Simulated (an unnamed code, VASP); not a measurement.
# SiRu: VASP beside the unnamed code

The input INCAR:

```
SYSTEM = SiRu
PREC = Accurate
ENCUT = 500
EDIFF = 1E-6
ISMEAR = 0
SIGMA = 0.1
LREAL = .FALSE.
LASPH = .TRUE.
NELM = 200
ALGO = Normal
ISIF = 2
LWAVE = .FALSE.
LCHARG = .FALSE.
ISPIN = 2
MAGMOM = 0 1
LORBIT = 11
LMAXMIX = 4
GGA = PE
NBANDS = 20
GGA_COMPAT = .FALSE.
```

KPOINTS

```
Automatic mesh
0
G
  6 6 6
  0 0 0
```

File POSCAR:

```
SiRu
1.0
    2.9532772629      0.0000000000      0.0000000000
   -1.4766386315      2.5576131341      0.0000000000
    0.0000000000      0.0000000000      3.5784404739
Si Ru
1 1
Direct
    0.6666666667      0.3333333333      0.5000000000
    0.3333333333      0.6666666667      0.0000000000
```

Input for the unnamed code:

```yaml
crystal:
  lattice:
    - [2.9532772629, 0.0, 0.0]
    - [-1.4766386315, 2.5576131341, 0.0]
    - [0.0, 0.0, 3.5784404739]
  atoms:
    - { symbol: Si, position: [0.6666666667, 0.3333333333, 0.5] }
    - { symbol: Ru, position: [0.3333333333, 0.6666666667, 0.0], spin: 1.0 }
basis:
  ecutwfc: 420
kpoints:
  mp_grid: { grid: [6, 6, 6] }
hamiltonian:
  xc: pbe
scf:
  occupations: { method: gaussian, width: 0.1 }
  lower_state_search: "off"
output:
  forces: true
  stress: true
  eigenvalues: true
  populations: true
magnetization:
  spin_polarized: true
```

Alike in both runs: task single point; functional PBE; k mesh 6 × 6 × 6; occupations gaussian, width 0.1 eV; collinear spin.

|  | VASP | unnamed code |
| --- | --- | --- |
| version | VASP 6.6.1 | unnamed code |
| potentials or method | VASP PAW PBE potentials, release 64 (Si, Ru_pv), cutoff 500 eV | scalar-relativistic, plane waves, PAW |
| valence electrons in the cell | 18 | 20 |

```csv
,VASP,unnamed code,unnamed code less VASP
gap on the k mesh at the Fermi level (eV),none,none,-
pressure (GPa),-0.1,-0.1,0.00
"traceless stress, the component that is largest in VASP (GPa)",0.13,0.10,-0.031
net moment per atom (μB),0.00,0.00,0.000
```

A gap of «none» marks a metal or a gap that the smearing closes. VASP's potentials hold 18 valence electrons a cell and the unnamed code's 20, so a difference there can come from the potentials and not from the codes. The unnamed code's warnings: seeded moment not kept.

The k mesh is coarse, so the values compare programs but aren't converged.

Cost of the runs:

- unnamed code: 10 s of wall time on 1 thread of an Arm Neoverse N1, started by `dft run input.yaml --threads 1 --pin off --max-ram 2560MiB --backend cpu --events-out ev --progress --plain --runs-dir out`.

Each time is that of a single run on a host shared with other jobs, which can slow it. A time includes anything else that the run computed. The unnamed code was a development build.
